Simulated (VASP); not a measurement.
SnH2:

```
CELL_PARAMETERS angstrom
0.00000 4.30016 4.30016
4.30016 0.00000 4.30016
4.30016 4.30016 0.00000
ATOMIC_POSITIONS crystal
Sn 0.00000 0.00000 0.00000
Sn 0.75000 0.75000 0.75000
Sn 0.25000 0.25000 0.25000
H 0.50000 0.00000 0.00000
H 0.00000 0.50000 0.00000
H 0.00000 0.00000 0.50000
H 0.00000 0.50000 0.50000
H 0.50000 0.00000 0.50000
H 0.50000 0.50000 0.00000
```

```yaml
Program: VASP 6.6.1
Task: relaxation of cell and atoms
Functional: PBE
Potentials_or_basis: VASP PAW PBE potentials, release 64 (Sn_d, H)
Cutoff: 600 eV
k_mesh: 4 × 4 × 4
Occupations: gaussian, width 0.1 eV
Spin: no spin polarisation
```

At the start: pressure -4.5 GPa; volume 17.67 Å³/atom.

**Question.** How do energy, volume and symmetry change on relaxing?

**Answer.** Over 3 steps the energy falls by 35.9 meV/atom and the volume is 15.48 Å³/atom (-12.4 %); space group Fm-3m (No. 225, to 0.1 Å) before and after.

The path:
```csv
step,energy change (eV),largest force (eV/Å),pressure (GPa),volume (Å³)
1,0.0000,0.0000,-4.45,159.03
2,-0.2436,0.0000,-2.49,147.99
3,-0.3227,0.0000,-0.31,139.31
```

Final structure:
```
Sn H
1.0
     0.00000    4.11450    4.11450
     4.11450    0.00000    4.11450
     4.11450    4.11450    0.00000
Sn H
3 6
Direct
  0.00000 0.00000 0.00000
  0.75000 0.75000 0.75000
  0.25000 0.25000 0.25000
  0.50000 0.00000 0.00000
  0.00000 0.50000 0.00000
  0.00000 0.00000 0.50000
  0.00000 0.50000 0.50000
  0.50000 0.00000 0.50000
  0.50000 0.50000 0.00000
```

The PBE cell relaxation behind this (9 atoms in its input) took 4.1 min of wall time on one MPI rank of virtual AMD Turin. Command: `mpirun -np 1 vasp_std > vasp.out`. The host was shared with other jobs.
